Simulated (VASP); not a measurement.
AlGa:

```
Al Ga
1.0
     0.00000    2.73530    2.73530
     2.73530    0.00000    2.73530
     2.73530    2.73530    0.00000
Al Ga
1 1
Direct
  0.00000 0.00000 0.00000
  0.25000 0.25000 0.25000
```

* Program: VASP 6.6.1
* Task: relaxation of cell and atoms
* Functional: r2SCAN
* Potentials or basis: VASP PAW PBE potentials, release 64 (Al, Ga_d)
* Cutoff: 550 eV
* k mesh: 6 × 6 × 6
* Occupations: methfessel-paxton, width 0.025 eV
* Spin: no spin polarisation

At the start: pressure 13.8 GPa; volume 20.47 Å³/atom.

Question: How do energy, volume and symmetry change on relaxing?

Answer: Over 4 steps the energy falls by 164.7 meV/atom and the volume is 25.03 Å³/atom (+22.3 %); space group F-43m (No. 216, to 0.1 Å) before and after.

Step by step:
```csv
step,energy change (eV),largest force (eV/Å),pressure (GPa),volume (Å³)
1,0.0000,0.0000,13.81,40.93
2,-0.3151,0.0000,-1.89,52.29
3,-0.3293,0.0000,0.12,49.87
4,-0.3293,0.0000,-0.06,50.06
```

Final structure:
```cif
data_structure
_symmetry_space_group_name_H-M 'P 1'
_symmetry_Int_Tables_number 1
_cell_length_a 4.1369
_cell_length_b 4.1369
_cell_length_c 4.1369
_cell_angle_alpha 60.000
_cell_angle_beta 60.000
_cell_angle_gamma 60.000
_cell_volume 50.06
loop_
_atom_site_label
_atom_site_type_symbol
_atom_site_fract_x
_atom_site_fract_y
_atom_site_fract_z
_atom_site_occupancy
Al1 Al 0.00000 0.00000 0.00000 1
Ga1 Ga 0.25000 0.25000 0.25000 1
```

Caveat: the volume moved by over 15 % at a fixed basis, so the end points are rough; the PAW data sets were made with another functional, which shifts forces and pressure a little.

Time and hardware: the r2SCAN cell relaxation behind this (2 atoms in its input) needed 4.7 min of wall time on one MPI rank of Intel Xeon (Emerald Rapids). The command was `mpirun -np 1 vasp_std > vasp.out`. The host was shared with other jobs, which can slow a run.
